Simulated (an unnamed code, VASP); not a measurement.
**Two plane-wave programs on Si**

Contents of POSCAR:

```
Si
1.0
    3.9851846937      0.0000000000      0.0000000000
   -1.9925923469      3.4512711835      0.0000000000
    0.0000000000      0.0000000000      6.3418199252
Si
4
Direct
    0.3333333333      0.6666666667      0.0630908785
    0.6666666667      0.3333333333      0.5630908785
    0.3333333333      0.6666666667      0.4369091215
    0.6666666667      0.3333333333      0.9369091215
```

The input INCAR.step1:

```
PREC = Accurate
ENCUT = 520
ISMEAR = 0
SIGMA = 0.05
LREAL = F
LASPH = T
NELM = 60
NBANDS = 16
GGA = PE
ALGO = Normal
EDIFF = 1E-4
LWAVE = T
LCHARG = F
```

File INCAR.step2:

```
PREC = Accurate
ENCUT = 520
EDIFF = 1E-6
ISMEAR = 0
SIGMA = 0.05
LREAL = F
LASPH = T
NELM = 60
ALGO = Normal
ISIF = 2
LWAVE = F
LCHARG = F
METAGGA = R2SCAN
LMIXTAU = T
NBANDS = 16
ISTART = 1
```

File KPOINTS:

```
regular mesh
0
Gamma
  12 12 4
```

Input for the unnamed code:

```yaml
crystal:
  lattice:
    - [3.9851846937, 0.0, 0.0]
    - [-1.9925923469, 3.4512711835, 0.0]
    - [0.0, 0.0, 6.3418199252]
  atoms:
    - { symbol: Si, position: [0.3333333333, 0.6666666667, 0.0630908785] }
    - { symbol: Si, position: [0.6666666667, 0.3333333333, 0.5630908785] }
    - { symbol: Si, position: [0.3333333333, 0.6666666667, 0.4369091215] }
    - { symbol: Si, position: [0.6666666667, 0.3333333333, 0.9369091215] }
basis:
  ecutwfc: 500
kpoints:
  mp_grid: { grid: [12, 12, 4] }
hamiltonian:
  xc: r2scan
scf:
  occupations: { method: gaussian, width: 0.05 }
output:
  forces: true
  stress: true
  eigenvalues: true
  write_density: true
  write_potential: true
  elf: true
  volumetric_format: npy
```

Change from the starting cell: strain +0.040 along x and y, +0.000 along z, atoms carried along.

Alike in both runs: task single point; functional r2SCAN; k mesh 12 × 12 × 4; occupations gaussian, width 0.05 eV; no spin polarisation.

```csv
,VASP,unnamed code
version,VASP 6.6.1,unnamed code
potentials or method,"VASP PAW PBE potentials, release 64 (Si)","scalar-relativistic, plane waves, PAW"
plane-wave cutoff (eV),520,500
valence electrons in the cell,16,16
```

```csv
,VASP,unnamed code,unnamed code less VASP
gap on the k mesh at the Fermi level (eV),0.58,0.57,-0.012
least direct gap on the mesh (eV),0.71,0.70,-0.010
pressure (GPa),-6.4,-6.2,+0.20
"traceless stress, the component that is largest in VASP (GPa)",5.11,5.11,-0.004
rms of the force components (eV/Å),0.202,0.204,+0.0022
```

VASP's potentials were made for PBE, not for r2SCAN. Atom by atom the forces differ by 0.002 eV/Å (rms over components). The functional is the same, so the differences come from potentials, cutoffs and numerics.

How long it took:

- unnamed code: 3 s of wall time on 2 threads of an Intel Xeon 6975P-C (Granite Rapids), started by `dft run input.yaml --threads 2 --pin off --max-ram 5120MiB --backend cpu --events-out ev --progress --plain --runs-dir out`.

Each time is that of a single run on a host shared with other jobs, which can slow it. A time includes anything else that the run computed. The unnamed code was a development build.
